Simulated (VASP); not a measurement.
Input of a VASP 6.6.1 run:

INCAR

```
PREC = Accurate
ENCUT = 600
EDIFF = 1E-6
ISMEAR = 0
SIGMA = 0.1
LREAL = F
LASPH = T
NELM = 100
ALGO = Normal
ISIF = 3
LWAVE = F
LCHARG = F
GGA = PE
IBRION = 2
NSW = 100
EDIFFG = -0.01
```

File KPOINTS:

```
regular mesh
0
Gamma
  18 18 18
```

POSCAR

```
TiSe
1.0
    3.2046198454      0.0000000000      0.0000000000
    0.0000000000      3.2046198454      0.0000000000
    0.0000000000      0.0000000000      3.2046198454
Ti Se
1 1
Direct
    0.0000000000      0.0000000000      0.0000000000
    0.5000000000      0.5000000000      0.5000000000
```

Potentials or basis: VASP PAW PBE potentials, release 64 (Ti_sv, Se).

Command:

```console
$ cat potpaw_PBE.64/Ti_sv/POTCAR potpaw_PBE.64/Se/POTCAR > POTCAR
$ mpirun -np 1 vasp_std > vasp.out
```

What does it give for the band gap on the k mesh?

Zero (bands 9 and 10 overlap by 3.91 eV).

Final structure:
```cif
data_structure
_symmetry_space_group_name_H-M 'P 1'
_symmetry_Int_Tables_number 1
_cell_length_a 3.2046
_cell_length_b 3.2046
_cell_length_c 3.2046
_cell_angle_alpha 90.000
_cell_angle_beta 90.000
_cell_angle_gamma 90.000
_cell_volume 32.91
loop_
_atom_site_label
_atom_site_type_symbol
_atom_site_fract_x
_atom_site_fract_y
_atom_site_fract_z
_atom_site_occupancy
Ti1 Ti 0.00000 0.00000 0.00000 1
Se1 Se 0.50000 0.50000 0.50000 1
```

Caveat: the relaxation stopped at its first step, so nothing moved.

Run time: the PBE cell relaxation behind this (2 atoms in its input) took 2.4 min of wall time on one MPI rank of Intel Xeon 8259CL. The host was shared with other jobs.
